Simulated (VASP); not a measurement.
The system is ZrAsBr.

```xyz
6
Lattice="3.9523 0.0000 0.0000 0.0000 3.9523 0.0000 0.0000 0.0000 8.3106" Properties=species:S:1:pos:R:3 pbc="T T T"
As    0.0000    0.0000    0.0000
As    1.9761    1.9761    0.0000
Br    1.9761    0.0000    5.2482
Br    0.0000    1.9761    3.0625
Zr    1.9761    0.0000    2.2405
Zr    0.0000    1.9761    6.0701
```

```yaml
Program: VASP 6.6.1
Task: relaxation of the atoms
Functional: PBE
Potentials_or_basis: VASP PAW PBE potentials, release 64 (As, Br, Zr_sv)
Cutoff: 520 eV
k_mesh: 5 × 5 × 3
Occupations: fermi-dirac, width 0.066 eV
Spin: non-collinear spin, zero start, spin-orbit coupling
Starting_moments: "[[0.0, 0.0, 0.0], [0.0, 0.0, 0.0], [0.0, 0.0, 0.0], [0.0, 0.0, 0.0], [0.0, 0.0, 0.0], [0.0, 0.0, 0.0]] μB"
```

At the start: pressure -1.7 GPa; volume 21.64 Å³/atom.

Where does the relaxation end?

Over 11 steps the energy falls by 187.4 meV/atom at a fixed cell; space group P4/nmm (No. 129, to 0.1 Å) before and after; moment 0.00 μB per cell.

Step by step:
```csv
step,energy change (eV),largest force (eV/Å),pressure (GPa)
1,0.0000,2.4635,-1.65
2,-0.5648,1.9741,-1.22
3,-1.1138,0.3145,2.14
4,-1.1211,0.1325,3.11
5,-1.1228,0.0790,2.76
6,-1.1237,0.0508,2.82
7,-1.1243,0.0203,2.89
8,-1.1240,0.0464,3.03
9,-1.1244,0.0132,2.94
10,-1.1244,0.0124,2.94
11,-1.1245,0.0041,2.98
```

Final structure:
```cif
data_structure
_symmetry_space_group_name_H-M 'P 1'
_symmetry_Int_Tables_number 1
_cell_length_a 3.9523
_cell_length_b 3.9523
_cell_length_c 8.3106
_cell_angle_alpha 90.000
_cell_angle_beta 90.000
_cell_angle_gamma 90.000
_cell_volume 129.82
loop_
_atom_site_label
_atom_site_type_symbol
_atom_site_fract_x
_atom_site_fract_y
_atom_site_fract_z
_atom_site_occupancy
As1 As 0.00000 0.00000 0.00000 1
As2 As 0.50000 0.50000 0.00000 1
Br1 Br 0.50000 0.00000 0.62346 1
Br2 Br 0.00000 0.50000 0.37654 1
Zr1 Zr 0.50000 0.00000 0.22491 1
Zr2 Zr 0.00000 0.50000 0.77509 1
```

Timing: the PBE relaxation with spin-orbit coupling behind this (6 atoms in its input) took 12 min (wall time) on 4 MPI ranks of Intel Xeon Platinum 8488C (Sapphire Rapids). Launch command: `mpirun -np 4 vasp_ncl > vasp.out`. The host was shared, so the time is rough.
